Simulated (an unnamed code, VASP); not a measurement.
Si26SnC27: VASP beside the unnamed code

```
Sn Si C
1.0
     0.00000    6.53700    6.53700
     6.53700    0.00000    6.53700
     6.53700    6.53700    0.00000
Sn Si C
1 26 27
Direct
  0.00000 0.00000 0.00000
  0.00062 0.00062 0.33605
  0.00062 0.00062 0.66271
  0.00062 0.33605 0.00062
  0.00017 0.33328 0.33328
  0.00062 0.33605 0.66271
  0.00062 0.66271 0.00062
  0.00062 0.66271 0.33605
  0.99998 0.66667 0.66667
  0.33605 0.00062 0.00062
  0.33328 0.00017 0.33328
  0.33605 0.00062 0.66271
  0.33328 0.33328 0.00017
  0.33328 0.33328 0.33328
  0.33332 0.33332 0.66668
  0.33605 0.66271 0.00062
  0.33332 0.66668 0.33332
  0.33332 0.66668 0.66668
  0.66271 0.00062 0.00062
  0.66271 0.00062 0.33605
  0.66667 0.99998 0.66667
  0.66271 0.33605 0.00062
  0.66668 0.33332 0.33332
  0.66668 0.33332 0.66668
  0.66667 0.66667 0.99998
  0.66668 0.66668 0.33332
  0.66667 0.66667 0.66667
  0.09162 0.09162 0.09162
  0.08355 0.08355 0.41645
  0.09162 0.09162 0.72514
  0.08355 0.41645 0.08355
  0.08355 0.41645 0.41645
  0.08319 0.41640 0.75021
  0.09162 0.72514 0.09162
  0.08319 0.75021 0.41640
  0.08319 0.75021 0.75021
  0.41645 0.08355 0.08355
  0.41645 0.08355 0.41645
  0.41640 0.08319 0.75021
  0.41645 0.41645 0.08355
  0.41665 0.41665 0.41665
  0.41665 0.41665 0.75005
  0.41640 0.75021 0.08319
  0.41665 0.75005 0.41665
  0.41640 0.75021 0.75021
  0.72514 0.09162 0.09162
  0.75021 0.08319 0.41640
  0.75021 0.08319 0.75021
  0.75021 0.41640 0.08319
  0.75005 0.41665 0.41665
  0.75021 0.41640 0.75021
  0.75021 0.75021 0.08319
  0.75021 0.75021 0.41640
  0.75000 0.75000 0.75000
```

Alike in both runs: functional PBE; k mesh 3 × 3 × 3; occupations fermi-dirac, width 0.01 eV; no spin polarisation.

The unnamed code relaxed the structure, and its values are those at the end. VASP's run is a single point on that final structure, the one shown.

```csv
,VASP,unnamed code
version,VASP 6.6.1,unnamed code
potentials or method,"VASP PAW PBE potentials, release 64 (Sn_d, Si, C)","plane-wave PAW, scalar-relativistic"
plane-wave cutoff (eV),520,420
valence electrons in the cell,226,226
```

The unnamed code gave:

| Property | Result |
| --- | --- |
| gap on the k mesh at the Fermi level (eV) | 1.46 |
| pressure (GPa) | 7.3 |
| rms of the force components (eV/Å) | 0.004 |

Which values does VASP return?

gap on the k mesh at the Fermi level (eV): 1.46; pressure (GPa): 7.2; rms of the force components (eV/Å): 0.006.

The unnamed code's warnings: stress scf threshold loose.

How long it took:

|  | VASP | unnamed code |
| --- | --- | --- |
| wall time | not given | 78 s |
| run on | 1 core | 1 thread |
| processor | Intel Xeon 6975P-C (Granite Rapids) | Intel Xeon 6975P-C (Granite Rapids) |
| launch command | `mpirun -np 1 vasp_std > vasp.out` | `dft run input.yaml --threads 1 --pin off --max-ram 3072MiB --backend cpu --events-out ev --progress --plain --runs-dir out` |

Each run was timed once on a shared host, so it is rough. The unnamed code's time covers its whole relaxation, of 4 steps. The unnamed code was a development build.
